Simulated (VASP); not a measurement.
# Bi (P3_121) in VASP: relaxation of cell and atoms with r2SCAN

Aim: the relaxation of cell and atoms of Bi with r2SCAN.

All numbers are computed with VASP 6.6.1; they aren't measurements. Logs are shortened: lines on timing, memory, paths and dates and some standing lists are left out, and cuts for length are marked.

## Step 1: The cell of the first run

The structure is trigonal, space group P3_121 (No. 152). Conventional cell: a = 4.746 Å, b = 4.746 Å, c = 5.385 Å, α = 90.00°, β = 90.00°, γ = 120.00°. Within 3.4 Å of Bi (site symmetry 2) lie 2 Bi at 2.58 Å.

## Step 2: Relaxation of cell and atoms, r2SCAN

POSCAR reads:

```
Bi
1.0
    4.7461921201      0.0000000000      0.0000000000
   -2.3730960601      4.1103229473      0.0000000000
    0.0000000000      0.0000000000      5.3847138384
Bi
3
Direct
    0.2254000000      0.0000000000      0.3333333333
    0.0000000000      0.2254000000      0.6666666667
    0.7746000000      0.7746000000      0.0000000000
```

INCAR.step1 reads:

```
SYSTEM = Bi
PREC = Accurate
ENCUT = 550
ISMEAR = 0
SIGMA = 0.1
LREAL = .False.
LASPH = .True.
NELM = 120
GGA = PE
ALGO = Normal
EDIFF = 1E-5
LWAVE = .True.
LCHARG = .False.
GGA_COMPAT = .False.
IBRION = 2
ISIF = 3
EDIFFG = -0.005
NELMIN = 4
NSW = 100
KPAR = 8
```

INCAR.step2 reads:

```
SYSTEM = Bi
PREC = Accurate
ENCUT = 550
EDIFF = 1E-7
ISMEAR = 0
SIGMA = 0.1
LREAL = .False.
LASPH = .True.
NELM = 120
ALGO = Normal
ISIF = 3
LWAVE = .False.
LCHARG = .False.
METAGGA = R2SCAN
LMIXTAU = .True.
IBRION = 2
NSW = 90
EDIFFG = -0.04
ISTART = 1
GGA_COMPAT = .False.
NELMIN = 4
KPAR = 8
```

KPOINTS reads:

```
Automatic mesh
0
Gamma
  6 6 4
  0 0 0
```

Potentials or basis: VASP PAW PBE potentials, release 64 (Bi_d).

Run with:

```bash
$ cat potpaw_PBE.64/Bi_d/POTCAR > POTCAR
$ cp INCAR.step1 INCAR
$ mpirun -np 8 vasp_std > vasp.out
$ cp INCAR.step2 INCAR
$ mpirun -np 8 vasp_std > vasp.out
```

OUTCAR:

```text
SYSTEM = Bi
   PREC = Accurate
   ENCUT = 550
   EDIFF = 1E-7
   ISMEAR = 0
   LREAL = .False.
   LASPH = .True.
   NELM = 120
   ISIF = 3
   METAGGA = R2SCAN
   IBRION = 2
   NSW = 90
   EDIFFG = -0.04
   ISTART = 1
   NELMIN = 4

 ion  position               nearest neighbor table
   1  0.225  0.000  0.333-   3 2.58   2 2.58   3 3.73   3 3.73   2 3.73   2 3.73
   2  0.000  0.225  0.667-   3 2.58   1 2.58   3 3.73   3 3.73   1 3.73   1 3.73
   3  0.775  0.775  0.000-   1 2.58   2 2.58   2 3.73   1 3.73   1 3.73   2 3.73

  LATTYP: Found a hexagonal cell.
 ALAT       =     4.7461921201
 C/A-ratio  =     1.1345334749

  Lattice vectors:

 A1 = (   4.7461921201,   0.0000000000,   0.0000000000)
 A2 = (  -2.3730960601,   4.1103229473,   0.0000000000)
 A3 = (   0.0000000000,   0.0000000000,   5.3847138384)

Analysis of symmetry for initial positions (statically):
=====================================================================
 Subroutine PRICEL returns:
 Original cell was already a primitive cell.

 Routine SETGRP: Setting up the symmetry group for a
 hexagonal supercell.

 Subroutine GETGRP returns: Found  6 space group operations
 (whereof  2 operations were pure point group operations)
 out of a pool of 24 trial point group operations.

The static configuration has the point symmetry C_2 .
 The point group associated with its full space group is D_3 .

Analysis of symmetry for dynamics (positions and initial velocities):
=====================================================================
 Subroutine PRICEL returns:
 Original cell was already a primitive cell.

 Routine SETGRP: Setting up the symmetry group for a
 hexagonal supercell.

 Subroutine GETGRP returns: Found  6 space group operations
 (whereof  2 operations were pure point group operations)
 out of a pool of 24 trial point group operations.

The dynamic configuration has the point symmetry C_2 .
 The point group associated with its full space group is D_3 .

 Subroutine INISYM returns: Found  6 space group operations
 (whereof  2 operations are pure point group operations),
 and found     1 'primitive' translations

----------------------------------------------------------------------------------------

                                     Primitive cell

  volume of cell :     105.0471

  direct lattice vectors                    reciprocal lattice vectors
[... 78 lines left out ...]
 SYSTEM =  Bi
   PREC   = accura    normal or accurate (medium, high low for compatibility)
   ISTART =      1    job   : 0-new  1-cont  2-samecut
   ICHARG =      0    charge: 1-file 2-atom 10-const
   ISPIN  =      1    spin polarized calculation?
   LNONCOLLINEAR =      F non collinear calculations
   LSORBIT =      F    spin-orbit coupling
   LASPH  =      T    aspherical Exc in radial PAW
   ENCUT  =  550.0 eV  40.42 Ry    6.36 a.u.   9.08  9.08 10.30*2*pi/ulx,y,z
   NELM   =    120;   NELMIN=  4; NELMDL=  0     # of ELM steps
   EDIFF  = 0.1E-06   stopping-criterion for ELM
   LREAL  =      F    real-space projection
   EDIFFG = -.4E-01   stopping-criterion for IOM
   NSW    =     90    number of steps for IOM
   IBRION =      2    ionic relax: 0-MD 1-quasi-New 2-CG
   NFREE  =      1    steps in history (QN), initial steepest desc. (CG)
   ISIF   =      3    stress and relaxation
   ISYM   =      2    0-nonsym 1-usesym 2-fastsym
   POTIM  = 0.5000    time-step for ionic-motion
   TEBEG  =    0.0;   TEEND  =   0.0 temperature during run
   PSTRESS=    0.0 pullay stress
   NELECT =      45.0000    total number of electrons
   NUPDOWN=      -1.0000    fix difference up-down
   EMIN   =  10.00;   EMAX   =-10.00  energy-range for DOS
   EFERMI =   0.00;   METHOD = LEGACY
   ISMEAR =     0;   SIGMA  =   0.10  broadening in eV -4-tet -1-fermi 0-gaus
   EFERMI_NEDOS =   21; number of points for ismear=-14 and -15
   IALGO  =     38    algorithm
   IMIX   =      4    mixing-type and parameters
     AMIX     =   0.40;   BMIX     =  1.00
     AMIX_MAG =   1.60;   BMIX_MAG =  1.00
  volume/ion in A,a.u.               =      35.02       236.30
  Fermi-wavevector in a.u.,A,eV,Ry     =   1.234102  2.332115 20.721777  1.523008
  Thomas-Fermi vector in A             =   2.368806
   LORBIT       =      0    0 simple, 1 ext, 2 COOP (PROOUT), +10 PAW based schemes
   METAGGA = R2SCAN    functional components
   LHFCALC =     F    Hartree Fock is set to
   AEXX    =    0.0000 exact exchange contribution
   IVDW    =     0    specifies the selected vdW correction
   LEPSILON=     F    determine dielectric tensor
   LRPA    =     F    only Hartree local field effects (RPA)
 conjugate gradient relaxation of ions
 non-spin polarized calculation
 Gauss-broadening in eV      SIGMA  =   0.10
  energy-cutoff  :      550.00
  volume of cell :      105.05
 maximum number of plane-waves:      3104
   NGX = 19   NGY = 19   NGZ = 21

--------------------------------------- Ionic step        1  -------------------------------------------

 number of electron      44.9999998 magnetization

 Free energy of the ion-electron system (eV)
  ---------------------------------------------------
  ext. energy  EPLUGINS =         0.00000000
  ---------------------------------------------------
  free energy    TOTEN  =      -171.95409873 eV

  energy without entropy =     -171.92813350  energy(sigma->0) =     -171.94111611

------------------------ aborting loop because EDIFF is reached ----------------------------------------

  FORCE on cell =-STRESS in cart. coord.  units (eV):
  Direction    XX          YY          ZZ          XY          YZ          ZX
  --------------------------------------------------------------------------------------
  -------------------------------------------------------------------------------------
  Total        8.6930914      8.6930914     16.6121723     -0.0000000      0.0000000     -0.0000000
  in kB      132.5869990    132.5869990    253.3687917     -0.0000000      0.0000000     -0.0000000
  external PRESSURE =     172.8475965 kB  Pullay stress =       0.0000000 kB
[... 1549 lines left out ...]
     26      15.6328      0.00000
     27      16.0078      0.00000

[... ionic steps 4 to 21 ...]

--------------------------------------- Ionic step       22  -------------------------------------------

 number of electron      44.9999987 magnetization

------------------------ aborting loop because EDIFF is reached ----------------------------------------
[... 69 lines left out ...]
--------------------------------------- Ionic step       24  -------------------------------------------

 number of electron      44.9999990 magnetization

 Free energy of the ion-electron system (eV)
  ---------------------------------------------------
  ext. energy  EPLUGINS =         0.00000000
  ---------------------------------------------------
  free energy    TOTEN  =      -175.26026325 eV

  energy without entropy =     -175.25366464  energy(sigma->0) =     -175.25696395

 E-fermi :   6.3998     XC(G=0): -10.3808

 val. band max:        6.3573922565   @ k =   0.0000   0.0000   0.2500
 cond. band min:       6.4744313694   @ k =   0.3333   0.3333   0.2500
 fundamental gap:      0.1170391129
 Fermi energy:         6.3997886698
[... 748 lines left out ...]
  FREE ENERGIE OF THE ION-ELECTRON SYSTEM (eV)
  ---------------------------------------------------
  free  energy   TOTEN  =      -175.2602632486 eV

  energy  without entropy=     -175.2536646417  energy(sigma->0) =     -175.25696395

 reached required accuracy - stopping structural energy minimisation
```

OUTCAR.step1:

```text
SYSTEM = Bi
   PREC = Accurate
   ENCUT = 550
   ISMEAR = 0
   LREAL = .False.
   LASPH = .True.
   NELM = 120
   GGA = PE
   EDIFF = 1E-5
   IBRION = 2
   ISIF = 3
   EDIFFG = -0.005
   NELMIN = 4
   NSW = 100
[... 2568 lines left out ...]
  free energy    TOTEN  =       -11.49307763 eV

  energy without entropy =      -11.48514692  energy(sigma->0) =      -11.48911227

 E-fermi :   6.2589     XC(G=0):  -9.5799

 val. band max:        6.2238700035   @ k =   0.0000   0.0000   0.2500
 cond. band min:       6.3261954674   @ k =   0.3333   0.3333   0.2500
 fundamental gap:      0.1023254639
 Fermi energy:         6.2588982437
[... 748 lines left out ...]
  FREE ENERGIE OF THE ION-ELECTRON SYSTEM (eV)
  ---------------------------------------------------
  free  energy   TOTEN  =       -11.4930776265 eV

  energy  without entropy=      -11.4851469196  energy(sigma->0) =      -11.48911227

 reached required accuracy - stopping structural energy minimisation
```

OSZICAR.step1:

```text
N       E                     dE             d eps       ncg     rms          rms(c)
DAV:   1     0.513542117375E+03    0.51354E+03   -0.24626E+04  1296   0.206E+03
DAV:   2     0.436852727974E+02   -0.46986E+03   -0.46438E+03  1296   0.535E+02
DAV:   3    -0.605302135405E+01   -0.49738E+02   -0.49053E+02  1576   0.197E+02
DAV:   4    -0.804778982298E+01   -0.19948E+01   -0.19804E+01  1436   0.423E+01
[... 605 lines left out ...]
       N       E                     dE             d eps       ncg     rms          rms(c)
DAV:   1    -0.114930799890E+02   -0.24123E-05   -0.71322E-05  1032   0.117E-01    0.812E-03
DAV:   2    -0.114930784180E+02    0.15710E-05   -0.40948E-06   648   0.316E-02    0.326E-03
DAV:   3    -0.114930779486E+02    0.46940E-06   -0.18825E-06   648   0.180E-02    0.376E-04
DAV:   4    -0.114930776265E+02    0.32213E-06   -0.21439E-07   648   0.447E-03
  87 F= -.11493078E+02 E0= -.11489112E+02  d E =-.569643E-04
```

Wall time 23 min (8 MPI ranks of Intel Xeon Platinum 8488C (Sapphire Rapids), shared host); peak memory 0.3 GiB.

Results:

| Item | Value |
| --- | --- |
| Free energy | -175.2603 eV |
| Relaxed volume | 34.39 Å³/atom |
| Relaxed cell | a = 4.572 Å, b = 4.572 Å, c = 5.699 Å, α = 90.00°, β = 90.00°, γ = 120.00° |
| Space group after relaxing (to 0.1 Å) | Pm-3m (No. 221) |
| Pressure after relaxing | 0.1 GPa |
| Largest force after relaxing | 0.003 eV/Å |
| Band gap on the k mesh | zero (an odd number of electrons rules out a gap without spin polarisation) |

Forces in eV/Å, atoms in the order of the input:
```
Bi  -0.003  0.000  0.000
Bi   0.002 -0.003  0.000
Bi   0.002  0.003  0.000
```

Final structure:
```yaml
crystal:
  lattice:
    - [4.57216, 0.00000, 0.00000]
    - [-2.28608, 3.95961, 0.00000]
    - [0.00000, 0.00000, 5.69923]
  atoms:
    - { symbol: Bi, position: [0.33348, 0.00000, 0.33333] }
    - { symbol: Bi, position: [0.00000, 0.33348, 0.66667] }
    - { symbol: Bi, position: [0.66652, 0.66652, 0.00000] }
```

Levels at points of the mesh, in eV from the Fermi level:
| k point | band 19 | band 20 | band 21 | band 22 | band 23 | band 24 | band 25 | band 26 |
| --- | --- | --- | --- | --- | --- | --- | --- | --- |
| (0.00, 0.00, 0.00) | -0.86 | -0.86 | -0.86 | -0.85 | -0.69 | -0.69 | 3.35 | 3.35 |
| (0.50, 0.00, 0.00) | -3.29 | -3.17 | -2.77 | -2.77 | 1.92 | 1.92 | 1.94 | 1.94 |
| (0.00, 0.00, 0.50) | -1.57 | -1.38 | -1.38 | 0.96 | 0.96 | 1.08 | 1.08 | 1.08 |
| (0.50, 0.00, 0.50) | -5.11 | -1.78 | -1.78 | -1.74 | -1.74 | 2.79 | 2.79 | 5.32 |

Caveat: the PAW data sets were made with another functional, which shifts forces and pressure a little; spin-orbit coupling is left out, which moves the levels of the heavy elements.

The gap in the log of VASP goes by the Fermi energy; the results here count the filled bands.